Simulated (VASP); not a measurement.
Here is a VASP 6.6.1 calculation.

Contents of INCAR:

```
ALGO = Normal
EDIFF = 1E-6
ENCUT = 500
GGA = PS
GGA_COMPAT = F
ISIF = 2
ISMEAR = -1
LASPH = T
LCHARG = F
LREAL = F
LWAVE = F
NBANDS = 19
NELM = 120
PREC = Accurate
SIGMA = 0.15
```

The input KPOINTS:

```
k-points
0
Gamma
  10 10 6
```

POSCAR

```
Zr
1.0
    3.2320000000      0.0000000000      0.0000000000
   -1.6160000000      2.7989941000      0.0000000000
    0.0000000000      0.0000000000      5.1470000000
Zr
2
Direct
    0.3333333300      0.6666666700      0.2500000000
    0.6666666700      0.3333333300      0.7500000000
```

Potentials or basis: VASP PAW PBE potentials, release 64 (Zr_sv).

Run with:

```bash
$ cat potpaw_PBE.64/Zr_sv/POTCAR > POTCAR
$ mpirun -np 1 vasp_std > vasp.out
```

(1) What does it give for the pressure?

(2) What does it give for the band gap on the k mesh?

## Answers

(1) -3.0 GPa.

(2) zero (bands 12 and 13 overlap by 1.05 eV).

Caveat: the cell stands under tension; the PAW data sets were made with another functional, which shifts forces and pressure a little.

The PBEsol single point behind this (2 atoms in its input) took 29 s on one MPI rank of Intel Xeon 8481C. The host was shared, so the time is rough.
